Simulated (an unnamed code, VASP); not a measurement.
# KZr2: VASP beside the unnamed code

```
CELL_PARAMETERS angstrom
5.79331 0.00000 0.00000
-2.89665 5.01715 0.00000
0.00000 0.00000 2.90447
ATOMIC_POSITIONS crystal
K 0.00000 0.00000 0.00000
Zr 0.33333 0.66667 0.50000
Zr 0.66667 0.33333 0.50000
```

Alike in both runs: task relaxation of cell and atoms; functional PBE; k mesh 3 × 3 × 6; occupations gaussian, width 0.1 eV; no spin polarisation.

```csv
,VASP,unnamed code
version,VASP 6.6.1,unnamed code
potentials or method,"VASP PAW PBE potentials, release 64 (K_sv, Zr_sv)","scalar-relativistic, plane waves, PAW"
plane-wave cutoff (eV),600,420
valence electrons in the cell,33,33
```

The unnamed code gave:

| Quantity | Value |
| --- | --- |
| gap on the k mesh at the Fermi level, each at its own relaxed structure (eV) | none |
| relaxed volume (Å³/atom) | 28.54 |
| relaxed length of the cell vector where the two differ most in proportion (Å) | 2.972 |

Task: Which values does VASP return?

Result: gap on the k mesh at the Fermi level, each at its own relaxed structure (eV): none; relaxed volume (Å³/atom): 28.56; relaxed length of the cell vector where the two differ most in proportion (Å): 2.985.

A gap of «none» marks a metal or a gap that the smearing closes.

The k mesh is coarse, so the values compare programs but aren't converged.

Wall times: PBE cell relaxation in the unnamed code, 3.3 s on one thread of Intel Xeon 6975P-C (Granite Rapids). The hosts were shared, so the times are rough. The unnamed code was a development build.
